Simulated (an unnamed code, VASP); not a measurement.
One calculation of ZrSe2, two programs

The input POSCAR:

```
ZrSe2
1.0
    3.7893855200      0.0000000000      0.0000000000
   -1.8946927600      3.2817041251      0.0000000000
    0.0000000000      0.0000000000      6.1806783018
Zr Se
1 2
Direct
    0.0000000000      0.0000000000      0.0000000000
    0.3333333333      0.6666666667      0.2537453253
    0.6666666667      0.3333333333      0.7462546747
```

INCAR.step1

```
PREC = Accurate
ENCUT = 440
EDIFF = 1E-5
ISMEAR = 0
SIGMA = 0.01
LREAL = F
LASPH = T
NELM = 120
ALGO = Normal
ISIF = 2
LWAVE = T
GGA = PE
NBANDS = 19
GGA_COMPAT = F
KPAR = 4
```

The input INCAR.step2:

```
PREC = Accurate
ENCUT = 440
EDIFF = 1E-6
ISMEAR = 0
SIGMA = 0.01
LREAL = F
LASPH = T
NELM = 120
ALGO = Normal
ISIF = 2
LWAVE = F
LCHARG = T
METAGGA = R2SCAN
LHFCALC = T
AEXX = 0.25
LMIXTAU = T
PRECFOCK = Normal
LVHAR = T
ISTART = 1
NBANDS = 19
GGA_COMPAT = F
KPAR = 4
```

Contents of KPOINTS:

```
Automatic mesh
0
Gamma
  6 6 4
```

Input for the unnamed code:

```yaml
crystal:
  lattice:
    - [3.78938552, 0.0, 0.0]
    - [-1.89469276, 3.2817041251, 0.0]
    - [0.0, 0.0, 6.1806783018]
  atoms:
    - { symbol: Zr, position: [0.0, 0.0, 0.0] }
    - { symbol: Se, position: [0.3333333333, 0.6666666667, 0.2537453253] }
    - { symbol: Se, position: [0.6666666667, 0.3333333333, 0.7462546747] }
kpoints:
  mp_grid: { grid: [6, 6, 4] }
  band_path:
    path:
      - [0.0, 0.0, 0.0]
      - [0.5, 0.0, 0.0]
      - [0.3333333333, 0.3333333333, 0.0]
      - [0.0, 0.0, 0.5]
      - [0.5, 0.0, 0.5]
      - [0.3333333333, 0.3333333333, 0.5]
      - [-0.041667, 0.005208, 0.0]
      - [0.0, 0.5, 0.5]
    npoints: 1
hamiltonian:
  xc: r2scan0
scf:
  occupations: { method: fixed }
  n_extra_bands: 4
output:
  forces: true
  stress: true
  eigenvalues: true
```

Alike in both runs: task single point; functional r2SCAN0; k mesh 6 × 6 × 4; no spin polarisation.

```csv
,VASP,unnamed code
version,VASP 6.6.1,unnamed code
potentials or method,"VASP PAW PBE potentials, release 64 (Zr_sv, Se)","plane waves, PAW"
plane-wave cutoff (eV),440,500
occupations,"gaussian, width 0.01 eV",fixed
valence electrons in the cell,24,44
```

|  | VASP | unnamed code | unnamed code less VASP |
| --- | --- | --- | --- |
| gap on the k mesh at the Fermi level (eV) | 1.86 | 1.84 | -0.029 |
| pressure (GPa) | 0.0 | 0.1 | +0.19 |
| traceless stress, the component that is largest in VASP (GPa) | -0.22 | -0.21 | +0.008 |
| rms of the force components (eV/Å) | 0.106 | 0.098 | -0.0083 |

VASP's potentials were made for PBE, not for r2SCAN0. Atom by atom the forces differ by 0.008 eV/Å (rms over components). VASP's potentials hold 24 valence electrons a cell and the unnamed code's 44, so a difference there can come from the potentials and not from the codes. The unnamed code's warnings: stress exchange threshold loose, stress scf threshold loose.

Cost of the runs:

|  | unnamed code | VASP |
| --- | --- | --- |
| wall time | 129 s | not given |
| run on | 2 threads | 4 cores (one MPI rank each) |
| processor | not recorded | Intel Xeon Platinum 8259CL (Skylake/Cascade Lake) |
| launch command | `dft run input.yaml --threads 2 --pin off --max-ram 2211MiB --backend cpu --events-out ev --progress --plain --runs-dir out` | `mpirun -np 4 vasp_std > vasp.out` |

Each run was timed once on a host shared with other jobs, which can slow it. A run may also have computed things that aren't shown. The unnamed code was a development build. These times show the scale of the cost.
